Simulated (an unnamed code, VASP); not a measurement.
## Two plane-wave programs on ScRhC6N6

Contents of INCAR:

```
SYSTEM = ScRhC6N6
  PREC = Accurate
  ENCUT = 600
  EDIFF = 1E-7
  ISMEAR = 0
  SIGMA = 0.02
  LREAL = .FALSE.
  LASPH = .TRUE.
  NELM = 60
  ALGO = Normal
  ISIF = 3
  LWAVE = .FALSE.
  LCHARG = .FALSE.
  GGA = PE
  IBRION = 2
  NSW = 100
  EDIFFG = -0.01
```

KPOINTS

```
Automatic mesh
0
G
  4 4 4
  0 0 0
```

POSCAR

```
ScRhC6N6
1.0
    0.0000000000      5.4666669206      5.4666669206
    5.4666669206      0.0000000000      5.4666669206
    5.4666669206      5.4666669206      0.0000000000
Sc Rh C N
1 1 6 6
Direct
    0.0000000000      0.0000000000      0.0000000000
    0.5000000000      0.5000000000      0.5000000000
    0.7877344573      0.2122655427      0.2122655427
    0.2122655427      0.7877344573      0.2122655427
    0.2122655427      0.2122655427      0.7877344573
    0.2122655427      0.7877344573      0.7877344573
    0.7877344573      0.2122655427      0.7877344573
    0.7877344573      0.7877344573      0.2122655427
    0.6812147864      0.3187852136      0.3187852136
    0.3187852136      0.6812147864      0.3187852136
    0.3187852136      0.3187852136      0.6812147864
    0.3187852136      0.6812147864      0.6812147864
    0.6812147864      0.3187852136      0.6812147864
    0.6812147864      0.6812147864      0.3187852136
```

Input for the unnamed code:

```yaml
crystal:
  lattice:
    - [0.0, 5.4666669206, 5.4666669206]
    - [5.4666669206, 0.0, 5.4666669206]
    - [5.4666669206, 5.4666669206, 0.0]
  atoms:
    - { symbol: Sc, position: [0.0, 0.0, 0.0] }
    - { symbol: Rh, position: [0.5, 0.5, 0.5] }
    - { symbol: C, position: [0.7877344573, 0.2122655427, 0.2122655427] }
    - { symbol: C, position: [0.2122655427, 0.7877344573, 0.2122655427] }
    - { symbol: C, position: [0.2122655427, 0.2122655427, 0.7877344573] }
    - { symbol: C, position: [0.2122655427, 0.7877344573, 0.7877344573] }
    - { symbol: C, position: [0.7877344573, 0.2122655427, 0.7877344573] }
    - { symbol: C, position: [0.7877344573, 0.7877344573, 0.2122655427] }
    - { symbol: "N", position: [0.6812147864, 0.3187852136, 0.3187852136] }
    - { symbol: "N", position: [0.3187852136, 0.6812147864, 0.3187852136] }
    - { symbol: "N", position: [0.3187852136, 0.3187852136, 0.6812147864] }
    - { symbol: "N", position: [0.3187852136, 0.6812147864, 0.6812147864] }
    - { symbol: "N", position: [0.6812147864, 0.3187852136, 0.6812147864] }
    - { symbol: "N", position: [0.6812147864, 0.6812147864, 0.3187852136] }
basis:
  ecutwfc: 420
kpoints:
  mp_grid: { grid: [4, 4, 4] }
hamiltonian:
  xc: pbe
scf:
  occupations: { method: gaussian, width: 0.02 }
output:
  forces: true
  stress: true
  eigenvalues: true
  write_density: true
  write_potential: true
  elf: true
  volumetric_format: npy
relax:
  adjacent_minimum: "off"
  f_tol: 0.01
  max_steps: 80
  cell: { stress_tol: 0.05 }
```

Alike in both runs: task relaxation of cell and atoms; functional PBE; k mesh 4 × 4 × 4; occupations gaussian, width 0.02 eV; no spin polarisation.

|  | VASP | unnamed code |
| --- | --- | --- |
| version | VASP 6.6.1 | unnamed code |
| potentials or method | VASP PAW PBE potentials, release 64 (Sc_sv, Rh_pv, C, N) | scalar-relativistic, plane waves, PAW |
| plane-wave cutoff (eV) | 600 | 420 |
| valence electrons in the cell | 80 | 82 |

|  | VASP | unnamed code | unnamed code less VASP |
| --- | --- | --- | --- |
| gap on the k mesh at the Fermi level, each at its own relaxed structure (eV) | 3.11 | 3.12 | +0.012 |
| relaxed volume (Å³/atom) | 23.37 | 23.39 | +0.019 |
| relaxed length of the cell vector where the two differ most in proportion (Å) | 7.735 | 7.737 | +0.0021 |

VASP's potentials hold 80 valence electrons a cell and the unnamed code's 82, so a difference there can come from the potentials and not from the codes. The unnamed code's warnings: xc potential rough in thin density.

Noted on VASP's run: the standard files for N, O and F lose accuracy on very short bonds.

How long it took:

|  | unnamed code | VASP |
| --- | --- | --- |
| wall time | 10 s | not given |
| run on | 1 thread | 1 core |
| processor | AMD EPYC 9R45 (Zen 5) | Intel Xeon 6975P-C (Granite Rapids) |
| launch command | `dft run input.yaml --threads 1 --pin off --max-ram 2560MiB --backend cpu --events-out ev --progress --plain --runs-dir out` | `mpirun -np 1 vasp_std > vasp.out` |

Each run was timed once on a shared host, so it is rough. The unnamed code's time covers its whole relaxation, of 3 steps. The unnamed code was a development build. These times show the scale of the cost.
